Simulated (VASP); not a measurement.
A run of VASP 6.6.1:

Contents of INCAR:

```
SYSTEM = Ca8Ti8CuO24
  ALGO = Normal
  EDIFF = 1E-6
  ENCUT = 520
  GGA = PS
  GGA_COMPAT = .FALSE.
  ISIF = 2
  ISMEAR = -1
  ISPIN = 2
  ISYM = 0
  LASPH = .TRUE.
  LCHARG = .TRUE.
  LELF = .TRUE.
  LMAXMIX = 4
  LORBIT = 11
  LREAL = Auto
  LVHAR = .TRUE.
  LWAVE = .FALSE.
  MAGMOM = 0 0 0 0 0 0 0 0 0 0 0 0 0 0 0 0 0 0 0 0 0 0 0 0 0 0 0 0 0 0 0 0 0 0 0 0 0 0 0 0 1
  NBANDS = 196
  NELM = 200
  PREC = Accurate
  SIGMA = 0.05
```

KPOINTS

```
Automatic mesh
0
Gamma
  1 1 1
  0.25 0.25 0.25
```

File POSCAR:

```
Ca8Ti8CuO24
1.0
    7.6826140000      0.0000000000      0.0000000000
    0.0000000000      7.6826140000      0.0000000000
    0.0000000000      0.0000000000      7.6826140000
Ca Ti O Cu
8 8 24 1
Direct
    0.9958120000      0.9790990000      0.9833740000
    0.9951600000      0.9759000000      0.4754360000
    0.0008800000      0.4912660000      0.9731590000
    0.9948060000      0.4747150000      0.4812520000
    0.5011360000      0.0119310000      0.0167560000
    0.5189390000      0.9871160000      0.5499060000
    0.4982050000      0.5215850000      0.0219340000
    0.5231600000      0.5784410000      0.5160680000
    0.2238760000      0.2423580000      0.2233180000
    0.2363450000      0.2473780000      0.7482030000
    0.2511710000      0.7405950000      0.2537770000
    0.2478720000      0.7468570000      0.7521330000
    0.7402940000      0.2501540000      0.2573060000
    0.7467070000      0.2567550000      0.7589730000
    0.7562880000      0.7529520000      0.2461560000
    0.7616360000      0.7531400000      0.7578860000
    0.2812610000      0.3009350000      0.9965910000
    0.1706360000      0.2179960000      0.5019790000
    0.2201880000      0.7119230000      0.0039040000
    0.2905140000      0.7946390000      0.5018300000
    0.6971410000      0.2926260000      0.9962430000
    0.7876050000      0.2084280000      0.4981140000
    0.7931070000      0.7113220000      0.0022020000
    0.7293550000      0.7930580000      0.5013500000
    0.9906640000      0.3008220000      0.2066940000
    0.9944610000      0.2275620000      0.8067020000
    0.0041120000      0.7164250000      0.2944990000
    0.0044720000      0.8071750000      0.7297650000
    0.4967100000      0.1887570000      0.2658130000
    0.4972760000      0.2946450000      0.6992130000
    0.5036060000      0.7748390000      0.2141290000
    0.5039610000      0.7210280000      0.7789010000
    0.2027760000      0.0023700000      0.2066380000
    0.2913640000      0.0111840000      0.7889640000
    0.2927690000      0.4955280000      0.2971890000
    0.2039860000      0.5079510000      0.7148240000
    0.7911300000      0.0002420000      0.2069380000
    0.7120220000      0.0047640000      0.7924810000
    0.7112330000      0.4985510000      0.2908310000
    0.7933310000      0.5059170000      0.7119270000
    0.4082230000      0.2859730000      0.4705760000
```

Potentials or basis: VASP PAW PBE potentials, release 64 (Ca_sv, Ti_sv, O, Cu).

Run with:

```sh
$ cat potpaw_PBE.64/Ca_sv/POTCAR potpaw_PBE.64/Ti_sv/POTCAR potpaw_PBE.64/O/POTCAR potpaw_PBE.64/Cu/POTCAR > POTCAR
$ mpirun -np 1 vasp_std > vasp.out
```

Hardware: 1 thread of Intel Xeon 8259CL (shared host).

Task: How long does it take, and how much memory?

Result: Wall time 76 min on 1 thread of Intel Xeon 8259CL, with other jobs on the host, peak memory 0.97 GiB. Counts: scf iterations 24, k points 4.
